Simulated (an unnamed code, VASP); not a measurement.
# Two plane-wave programs on Bi3Te2S

The input INCAR:

```
SYSTEM = Bi3Te2S
  PREC = Accurate
  ENCUT = 600
  EDIFF = 1E-7
  ISMEAR = 0
  SIGMA = 0.1
  LREAL = .False.
  LASPH = .True.
  NELM = 80
  ALGO = Normal
  ISIF = 3
  LWAVE = .False.
  LCHARG = .False.
  GGA = PE
  IBRION = 2
  NSW = 90
  EDIFFG = -0.04
```

KPOINTS

```
regular mesh
0
Gamma
  3 3 2
  0 0 0
```

The input POSCAR:

```
Bi3Te2S
1.0
    5.9117975200      0.0000000000      0.0000000000
   -2.9558987600      5.1197668300      0.0000000000
    0.0000000000      0.0000000000      7.5206153600
Bi Te S
3 2 1
Direct
    0.6838180900      0.0000000000      0.5292175800
    0.0000000000      0.6838180900      0.5292175800
    0.3161819100      0.3161819100      0.5292175800
    0.3333333300      0.6666666700      0.9853102300
    0.6666666700      0.3333333300      0.9853102300
    0.0000000000      0.0000000000      0.0983099700
```

Input for the unnamed code:

```yaml
crystal:
  lattice:
    - [5.91179752, 0.0, 0.0]
    - [-2.95589876, 5.11976683, 0.0]
    - [0.0, 0.0, 7.52061536]
  atoms:
    - { symbol: Bi, position: [0.68381809, 0.0, 0.52921758] }
    - { symbol: Bi, position: [0.0, 0.68381809, 0.52921758] }
    - { symbol: Bi, position: [0.31618191, 0.31618191, 0.52921758] }
    - { symbol: Te, position: [0.33333333, 0.66666667, 0.98531023] }
    - { symbol: Te, position: [0.66666667, 0.33333333, 0.98531023] }
    - { symbol: S, position: [0.0, 0.0, 0.09830997] }
basis:
  ecutwfc: 420
kpoints:
  mp_grid: { grid: [3, 3, 2] }
hamiltonian:
  xc: pbe
scf:
  occupations: { method: gaussian, width: 0.1 }
  lower_state_search: "off"
output:
  forces: true
  stress: true
  eigenvalues: true
relax:
  adjacent_minimum: "off"
  f_tol: 0.04
  max_steps: 70
  cell: { stress_tol: 0.4 }
```

Alike in both runs: task relaxation of cell and atoms; functional PBE; k mesh 3 × 3 × 2; occupations gaussian, width 0.1 eV; no spin polarisation.

|  | VASP | unnamed code |
| --- | --- | --- |
| version | VASP 6.6.1 | unnamed code |
| potentials or method | VASP PAW PBE potentials, release 64 (Bi_d, Te, S), cutoff 600 eV | scalar-relativistic, plane waves, PAW |
| valence electrons in the cell | 63 | 83 |

```csv
,VASP,unnamed code,unnamed code less VASP
"gap on the k mesh at the Fermi level, each at its own relaxed structure (eV)",none,none,-
relaxed volume (Å³/atom),30.20,32.00,+1.801
relaxed length of the cell vector where the two differ most in proportion (Å),4.763,6.506,+1.7433
```

A gap of «none» marks a metal or a gap that the smearing closes. One of these differences is far larger than is usual between the two programs; its cause wasn't traced. VASP's potentials hold 63 valence electrons a cell and the unnamed code's 83, so a difference there can come from the potentials and not from the codes.

The k mesh is coarse, so the values compare programs but aren't converged. Spin-orbit coupling is off throughout. Noted on VASP's run: the volume moved by over 15 %.

Time and hardware:

|  | unnamed code | VASP |
| --- | --- | --- |
| wall time | 57 s | not given |
| run on | 1 thread | 1 core |
| processor | Arm Neoverse V1 | AMD EPYC 9R45 (Zen 5) |
| launch command | `dft run input.yaml --threads 1 --pin off --max-ram 2560MiB --backend cpu --events-out ev --progress --plain --runs-dir out` | `mpirun -np 1 vasp_std > vasp.out` |

Each run was timed once on a host shared with other jobs, which can slow it. The unnamed code's time covers its whole relaxation, of 9 steps. The unnamed code was a development build.
